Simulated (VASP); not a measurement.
A run of VASP 6.6.1 is set up as follows.

POSCAR

```
TiH
1.0
    2.8775815200      0.0000000000      0.0000000000
   -1.4387907600      2.4920587000      0.0000000000
    0.0000000000      0.0000000000      5.2632940000
Ti H
2 2
Direct
    0.0000000000      0.0000000000      0.0000000000
    0.0000000000      0.0000000000      0.5000000000
    0.6666666675      0.3333333280      0.7500000000
    0.3333333305      0.6666666680      0.2500000000
```

File INCAR.step1:

```
SYSTEM = TiH
PREC = Accurate
ENCUT = 550
ISMEAR = -1
SIGMA = 0.15
LREAL = .False.
LASPH = .True.
NELM = 120
NBANDS = 21
GGA = PE
ALGO = Normal
EDIFF = 1E-5
LWAVE = .True.
LCHARG = .False.
GGA_COMPAT = .False.
```

INCAR.step2

```
SYSTEM = TiH
PREC = Accurate
ENCUT = 550
EDIFF = 1E-6
ISMEAR = -1
SIGMA = 0.15
LREAL = .False.
LASPH = .True.
NELM = 120
ALGO = Normal
ISIF = 2
LWAVE = .False.
LCHARG = .False.
METAGGA = R2SCAN
LMIXTAU = .True.
NBANDS = 21
ISTART = 1
GGA_COMPAT = .False.
```

The input KPOINTS:

```
Automatic mesh
0
Gamma
  3 3 2
  0 0 0
```

Potentials or basis: VASP PAW PBE potentials, release 64 (Ti_sv, H).

Launch:

```sh
$ cat potpaw_PBE.64/Ti_sv/POTCAR potpaw_PBE.64/H/POTCAR > POTCAR
$ cp INCAR.step1 INCAR
$ mpirun -np 1 vasp_std > vasp.out
$ cp INCAR.step2 INCAR
$ mpirun -np 1 vasp_std > vasp.out
```

Estimate the pressure.

-0.9 GPa.

What does it give for the band gap on the k mesh?

Zero (bands 13 and 14 overlap by 0.49 eV).

Stress tensor (GPa, compression positive):
```
-3.08  0.00  0.00
 0.00 -3.08  0.00
 0.00  0.00  3.41
```

Caveat: the k points lie up to 0.84 Å⁻¹ apart, too coarse for converged energies, forces and pressures; the PAW data sets were made with another functional, which shifts forces and pressure a little.

Time and hardware: the r2SCAN single point behind this (4 atoms in its input) needed 58 s on one MPI rank of Intel Xeon 8481C. The host was shared, so the time is rough.
